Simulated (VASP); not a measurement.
# Sn8ClO15 (a cell with a defect) in VASP: further runs

Runs on Sn8ClO15 (a cell with a defect). Level: PBE. Tasks: single point.

All numbers are computed with VASP 6.6.1; they aren't measurements. Logs are shortened: lines on timing, memory, paths and dates and some standing lists are left out, and cuts for length are marked.

**1. The cell of the first run**

The cell holds a defect, 24 atoms: a = 6.827 Å, b = 6.827 Å, c = 6.476 Å, α = 90.00°, β = 90.00°, γ = 90.00°.

**2. Single point, PBE**

INCAR

```
PREC     = Accurate       # precision mode
ENCUT    = 520            # plane-wave cutoff, eV
EDIFF    = 1E-6           # SCF threshold, eV
ISMEAR   = 0              # smearing method
SIGMA    = 0.01           # smearing width, eV
LREAL    = F              # projectors in reciprocal space
LASPH    = T              # aspherical terms in the spheres
NELM     = 120            # most SCF steps
ALGO     = Normal         # electronic algorithm
ISIF     = 2              # what is computed and relaxed
LWAVE    = F              # write WAVECAR
LCHARG   = F              # write CHGCAR
GGA      = PE             # functional
NELECT   = 208.0        
NBANDS   = 122            # bands
GGA_COMPAT= F
```

KPOINTS

```
Automatic mesh
0
Gamma
  1 1 1
  0.25 0.25 0.25
```

POSCAR

```
Sn8ClO15
1.0
    4.8274600320      4.8274600320      0.0000000000
   -4.8274600320      4.8274600320      0.0000000000
    0.0000000000      0.0000000000      6.4759066843
Sn O Cl
8 15 1
Direct
   -0.0184356412      0.5025004392      0.2325766827
    0.4991713857      0.0083057990      0.2495774072
   -0.0030553817      0.0009149073      0.0005232450
    0.4864271068      0.5013342500      0.0003276603
   -0.0198294682      0.5028139560      0.7684939593
    0.4999451769      0.0079754204      0.7513070864
   -0.0042156180     -0.0021383167      0.5006033918
    0.5425228278      0.5238560601      0.5001067319
    0.0141917802      0.8040771341      0.2496946088
    0.5295336849      0.3162111465      0.2525118307
   -0.0241312969      0.1943266700      0.2481037146
    0.4854521226      0.6986344205      0.2490890641
    0.3042362332      0.0235546741      0.0000331067
    0.7899601532      0.5260212039      0.0010062872
    0.1842411870      0.4855169279     -0.0003521468
    0.6908926198     -0.0120092262      0.0008028348
    0.0134903371      0.8040166469      0.7516029069
    0.5285554701      0.3157663879      0.7481671568
   -0.0272202920      0.1943142004      0.7530167348
    0.4879654529      0.6983193484      0.7515602388
    0.3037807910      0.0069130204      0.5007076256
    0.8294513737      0.5276720023      0.5004440095
    0.6908308065     -0.0175448261      0.5001147320
    0.2137060418      0.4163272252      0.5011814862
```

Potentials or basis: VASP PAW PBE potentials, release 64 (Sn_d, O, Cl).

Command:

```console
> cat potpaw_PBE.64/Sn_d/POTCAR potpaw_PBE.64/O/POTCAR potpaw_PBE.64/Cl/POTCAR > POTCAR
> mpirun -np 1 vasp_std > vasp.out
```

OUTCAR:

```text
PREC = Accurate
   ENCUT = 520
   EDIFF = 1E-6
   ISMEAR = 0
   LREAL = F
   LASPH = T
   NELM = 120
   ISIF = 2
   GGA = PE
   NELECT = 208.0

 ion  position               nearest neighbor table
   1  0.982  0.503  0.233-  14 2.00  22 2.03  15 2.05   9 2.07  11 2.11  24 2.43   5 3.01   8 3.47
                             5 3.47   4 3.70   3 3.72   3 3.74
   2  0.499  0.008  0.250-  16 2.08  23 2.09  13 2.10  21 2.10  10 2.11  12 2.12   6 3.23   6 3.25
                             8 3.70   4 3.73
   3  0.997  0.001  0.001-  11 2.08  19 2.08  16 2.09  17 2.10   9 2.10  13 2.10   7 3.24   7 3.24
                             5 3.72   1 3.72   1 3.74   5 3.74   6 3.76
   4  0.486  0.501  0.000-  15 2.07  14 2.08  10 2.09  18 2.09  20 2.10  12 2.10   8 3.26   8 3.27
                             5 3.69   1 3.70   2 3.73   6 3.74
   5  0.980  0.503  0.768-  14 1.99  22 2.03  15 2.05  17 2.07  19 2.11  24 2.43   1 3.01   8 3.46
                             1 3.47   4 3.69   3 3.72   3 3.74
   6  0.500  0.008  0.751-  16 2.08  23 2.09  13 2.10  21 2.10  18 2.11  20 2.12   2 3.23   2 3.25
                             8 3.70   4 3.74   7 3.75   3 3.76
   7  0.996  0.998  0.501-  23 2.08   9 2.10  17 2.10  21 2.10  11 2.12  19 2.12   3 3.24   3 3.24
                             6 3.75
   8  0.543  0.524  0.500-  22 1.96  20 2.05  12 2.05  10 2.14  18 2.15  24 2.36   4 3.26   4 3.27
                             5 3.46   1 3.47   6 3.70   2 3.70
   9  0.014  0.804  0.250-   1 2.07   7 2.10   3 2.10
  10  0.530  0.316  0.253-   4 2.09   2 2.11   8 2.14
  11  0.976  0.194  0.248-   3 2.08   1 2.11   7 2.12
  12  0.485  0.699  0.249-   8 2.05   4 2.10   2 2.12
  13  0.304  0.024  0.000-   6 2.10   2 2.10   3 2.10
  14  0.790  0.526  0.001-   5 1.99   1 2.00   4 2.08
[... 8 lines left out ...]
  23  0.691  0.982  0.500-   7 2.08   6 2.09   2 2.09
  24  0.214  0.416  0.501-   8 2.36   1 2.43   5 2.43

  LATTYP: Found a simple tetragonal cell.
 ALAT       =     6.8270594491
 C/A-ratio  =     0.9485645661

  Lattice vectors:

 A1 = (   4.8274600320,   4.8274600320,   0.0000000000)
 A2 = (  -4.8274600320,   4.8274600320,   0.0000000000)
 A3 = (   0.0000000000,   0.0000000000,   6.4759066843)

Analysis of symmetry for initial positions (statically):
=====================================================================
 Subroutine PRICEL returns:
 Original cell was already a primitive cell.

 Routine SETGRP: Setting up the symmetry group for a
 simple tetragonal supercell.

 Subroutine GETGRP returns: Found  1 space group operations
 (whereof  1 operations were pure point group operations)
 out of a pool of 16 trial point group operations.

The static configuration has the point symmetry C_1 .

Analysis of symmetry for dynamics (positions and initial velocities):
=====================================================================
 Subroutine PRICEL returns:
 Original cell was already a primitive cell.

 Routine SETGRP: Setting up the symmetry group for a
 simple tetragonal supercell.

 Subroutine GETGRP returns: Found  1 space group operations
 (whereof  1 operations were pure point group operations)
 out of a pool of 16 trial point group operations.

The dynamic configuration has the point symmetry C_1 .

 Subroutine INISYM returns: Found  1 space group operations
 (whereof  1 operations are pure point group operations),
 and found     1 'primitive' translations

----------------------------------------------------------------------------------------

                                     Primitive cell

  volume of cell :     301.8339

  direct lattice vectors                    reciprocal lattice vectors
     4.827460032  4.827460032  0.000000000     0.103574136  0.103574136  0.000000000
    -4.827460032  4.827460032  0.000000000    -0.103574136  0.103574136  0.000000000
     0.000000000  0.000000000  6.475906684     0.000000000  0.000000000  0.154418531

  length of vectors
     6.827059449  6.827059449  6.475906684     0.146475947  0.146475947  0.154418531

  position of ions in fractional coordinates (direct lattice)
     0.981564359  0.502500439  0.232576683
     0.499171386  0.008305799  0.249577407
     0.996944618  0.000914907  0.000523245
     0.486427107  0.501334250  0.000327660
     0.980170532  0.502813956  0.768493959
     0.499945177  0.007975420  0.751307086
[... 16 lines left out ...]
     0.690830807  0.982455174  0.500114732
     0.213706042  0.416327225  0.501181486

  ion indices of the primitive-cell ions
   primitive index   ion index
                 1           1
                 2           2
                 3           3
                 4           4
                 5           5
                 6           6
[... 16 lines left out ...]
                23          23
                24          24

----------------------------------------------------------------------------------------

 KPOINTS: Automatic mesh

Automatic generation of k-mesh.
 Grid dimensions read from file:
 generate k-points for:    1    1    1

 Generating k-lattice:

  Cartesian coordinates                     Fractional coordinates (reciprocal lattice)
     0.103574136  0.103574136  0.000000000     1.000000000  0.000000000  0.000000000
    -0.103574136  0.103574136  0.000000000     0.000000000  1.000000000  0.000000000
     0.000000000  0.000000000  0.154418531     0.000000000  0.000000000  1.000000000

  Length of vectors
     0.146475947  0.146475947  0.154418531

  Shift w.r.t. Gamma in fractional coordinates (k-lattice)
     0.250000000  0.250000000  0.250000000

 Subroutine IBZKPT returns following result:
 ===========================================

 Found      4 irreducible k-points:

 Following reciprocal coordinates:
            Coordinates               Weight
  0.250000  0.250000  0.250000      2.000000
 -0.250000  0.250000  0.250000      2.000000
 -0.250000 -0.250000  0.250000      2.000000
  0.250000 -0.250000  0.250000      2.000000
   k-points           NKPTS =      4   k-points in BZ     NKDIM =      4   number of bands    NBANDS=    122
   number of dos      NEDOS =    301   number of ions     NIONS =     24
   total plane-waves  NPLWV = 139968
   dimension x,y,z NGX =    54 NGY =   54 NGZ =   48
   dimension x,y,z NGXF=   108 NGYF=  108 NGZF=   96
   ions per type =               8  15   1
   NGX,Y,Z   is equivalent  to a cutoff of  13.15, 13.15, 12.32 a.u.
   NGXF,Y,Z  is equivalent  to a cutoff of  26.30, 26.30, 24.64 a.u.
 SYSTEM =  unknown system
   PREC   = accura    normal or accurate (medium, high low for compatibility)
   ISTART =      0    job   : 0-new  1-cont  2-samecut
   ICHARG =      2    charge: 1-file 2-atom 10-const
   ISPIN  =      1    spin polarized calculation?
   LNONCOLLINEAR =      F non collinear calculations
   LSORBIT =      F    spin-orbit coupling
   LASPH  =      T    aspherical Exc in radial PAW
   ENCUT  =  520.0 eV  38.22 Ry    6.18 a.u.  12.69 12.69 12.04*2*pi/ulx,y,z
   NELM   =    120;   NELMIN=  2; NELMDL= -5     # of ELM steps
   EDIFF  = 0.1E-05   stopping-criterion for ELM
   LREAL  =      F    real-space projection
   EDIFFG = 0.1E-04   stopping-criterion for IOM
   NSW    =      0    number of steps for IOM
   IBRION =     -1    ionic relax: 0-MD 1-quasi-New 2-CG
   NFREE  =      0    steps in history (QN), initial steepest desc. (CG)
   ISIF   =      2    stress and relaxation
   ISYM   =      2    0-nonsym 1-usesym 2-fastsym
   POTIM  = 0.5000    time-step for ionic-motion
   TEBEG  =    0.0;   TEEND  =   0.0 temperature during run
   PSTRESS=    0.0 pullay stress
   NELECT =     208.0000    total number of electrons
   NUPDOWN=      -1.0000    fix difference up-down
   EMIN   =  10.00;   EMAX   =-10.00  energy-range for DOS
   EFERMI =   0.00;   METHOD = LEGACY
   ISMEAR =     0;   SIGMA  =   0.01  broadening in eV -4-tet -1-fermi 0-gaus
   EFERMI_NEDOS =   21; number of points for ismear=-14 and -15
   IALGO  =     38    algorithm
   IMIX   =      4    mixing-type and parameters
     AMIX     =   0.40;   BMIX     =  1.00
     AMIX_MAG =   1.60;   BMIX_MAG =  1.00
  volume/ion in A,a.u.               =      12.58        84.87
  Fermi-wavevector in a.u.,A,eV,Ry     =   1.446017  2.732575 28.449294  2.090964
  Thomas-Fermi vector in A             =   2.564133
   LORBIT       =      0    0 simple, 1 ext, 2 COOP (PROOUT), +10 PAW based schemes
   GGA     = PE    functional components
   LHFCALC =     F    Hartree Fock is set to
   AEXX    =    0.0000 exact exchange contribution
   IVDW    =     0    specifies the selected vdW correction
   LEPSILON=     F    determine dielectric tensor
   LRPA    =     F    only Hartree local field effects (RPA)
 non-spin polarized calculation
 Gauss-broadening in eV      SIGMA  =   0.01
  energy-cutoff  :      520.00
  volume of cell :      301.83
 maximum number of plane-waves:      8114
 NGX is ok and might be reduce to    50

 number of electron     208.0000006 magnetization

 Free energy of the ion-electron system (eV)
  ---------------------------------------------------
  ext. energy  EPLUGINS =         0.00000000
  ---------------------------------------------------
  free energy    TOTEN  =      -149.91584834 eV

  energy without entropy =     -149.91584834  energy(sigma->0) =     -149.91584834

 E-fermi :   5.8183     XC(G=0): -11.0610

 val. band max:        5.7651715228   @ k =  -0.2500   0.2500   0.2500
 cond. band min:       8.4993557240   @ k =  -0.2500   0.2500   0.2500
 fundamental gap:      2.7341842012
 Fermi energy:         5.8182957023

 k-point     1 :       0.2500    0.2500    0.2500
  band No.  band energies     occupation
      1     -15.5417      2.00000
      2     -15.3102      2.00000
      3     -14.9769      2.00000
      4     -14.8741      2.00000
      5     -14.8370      2.00000
      6     -14.7167      2.00000
[... 108 lines left out ...]
    115      13.1025      0.00000
    116      13.3499      0.00000

 k-point     2 :      -0.2500    0.2500    0.2500
  band No.  band energies     occupation
      1     -15.5414      2.00000
      2     -15.3106      2.00000
      3     -14.9779      2.00000
      4     -14.8729      2.00000
      5     -14.8378      2.00000
      6     -14.7162      2.00000
[... 108 lines left out ...]
    115      13.4796      0.00000
    116      13.5242      0.00000

 k-point     3 :      -0.2500   -0.2500    0.2500
  band No.  band energies     occupation
      1     -15.5415      2.00000
      2     -15.3106      2.00000
      3     -14.9762      2.00000
      4     -14.8748      2.00000
      5     -14.8370      2.00000
      6     -14.7166      2.00000
[... 108 lines left out ...]
    115      13.1013      0.00000
    116      13.3488      0.00000

 k-point     4 :       0.2500   -0.2500    0.2500
  band No.  band energies     occupation
      1     -15.5416      2.00000
      2     -15.3101      2.00000
      3     -14.9775      2.00000
      4     -14.8740      2.00000
      5     -14.8381      2.00000
      6     -14.7164      2.00000
[... 108 lines left out ...]
    115      13.4785      0.00000
    116      13.5213      0.00000
 [bands above 116 left out]

------------------------ aborting loop because EDIFF is reached ----------------------------------------

  FORCE on cell =-STRESS in cart. coord.  units (eV):
  Direction    XX          YY          ZZ          XY          YZ          ZX
  --------------------------------------------------------------------------------------
  -------------------------------------------------------------------------------------
  Total       -2.2585550      1.0066375      1.6399796     10.8482593      0.0254520      0.0085362
  in kB      -11.9887335      5.3433762      8.7052466     57.5841137      0.1351027      0.0453112
  external PRESSURE =       0.6866297 kB  Pullay stress =       0.0000000 kB

 VOLUME and BASIS-vectors are now :
 -----------------------------------------------------------------------------
  energy-cutoff  :      520.00
  volume of cell :      301.83
      direct lattice vectors                 reciprocal lattice vectors
     4.827460032  4.827460032  0.000000000     0.103574136  0.103574136  0.000000000
    -4.827460032  4.827460032  0.000000000    -0.103574136  0.103574136  0.000000000
     0.000000000  0.000000000  6.475906684     0.000000000  0.000000000  0.154418531

 POSITION                                       TOTAL-FORCE (eV/Angst)
 -----------------------------------------------------------------------------------
      2.31266      7.16426      1.50614        -0.004939      0.020899      0.034058
      2.36963      2.44983      1.61624         0.010150     -0.004146      0.000565
      4.80829      4.81713      0.00339         0.005084     -0.011808      0.001569
     -0.07196      4.76838      0.00212        -0.010054      0.009137     -0.009730
      2.30442      7.15905      4.97670         0.032342     -0.000679     -0.030149
      2.37496      2.45197      4.86539        -0.004445      0.007679     -0.006098
[... 16 lines left out ...]
     -1.40780      8.07772      3.23870         0.003267      0.003654     -0.004397
     -0.97815      3.04146      3.24560        -0.001729      0.003256     -0.002374
 -----------------------------------------------------------------------------------
    total drift:                                0.001292      0.000455      0.000353

  FREE ENERGIE OF THE ION-ELECTRON SYSTEM (eV)
  ---------------------------------------------------
  free  energy   TOTEN  =      -149.9158483398 eV

  energy  without entropy=     -149.9158483398  energy(sigma->0) =     -149.91584834
```

Run time: 6.8 min. Hardware: 1 thread of Intel Xeon 8481C, shared host; peak memory 0.4 GiB.

Results:

* Free energy: -149.9158 eV
* Largest force: 0.054 eV/Å

Forces in eV/Å, atoms in the order of the input:
```
Sn  -0.005  0.021  0.034
Sn   0.010 -0.004  0.001
Sn   0.005 -0.012  0.002
Sn  -0.010  0.009 -0.010
Sn   0.032 -0.001 -0.030
Sn  -0.004  0.008 -0.006
Sn  -0.002 -0.009  0.002
Sn  -0.015 -0.039 -0.003
O    0.003 -0.016 -0.006
O    0.003 -0.042  0.027
O   -0.022 -0.002  0.000
O    0.009  0.000  0.000
O   -0.003 -0.007  0.009
O   -0.031 -0.032  0.013
O    0.030  0.029  0.035
O   -0.001  0.005  0.006
O   -0.008  0.011 -0.011
O    0.003  0.015 -0.021
O    0.017  0.042 -0.011
O   -0.037  0.000  0.013
O    0.001  0.006  0.004
O    0.024  0.010 -0.039
O    0.003  0.004 -0.004
Cl  -0.002  0.003 -0.002
```

Caveat: the cell carries a net charge on a neutralising background, which shifts energy and pressure; the cell is charged against a uniform background, so pressure and absolute levels hang on convention; spin-orbit coupling is left out, which moves the levels of the heavy elements.

(Part 1 of 2 ends here.)
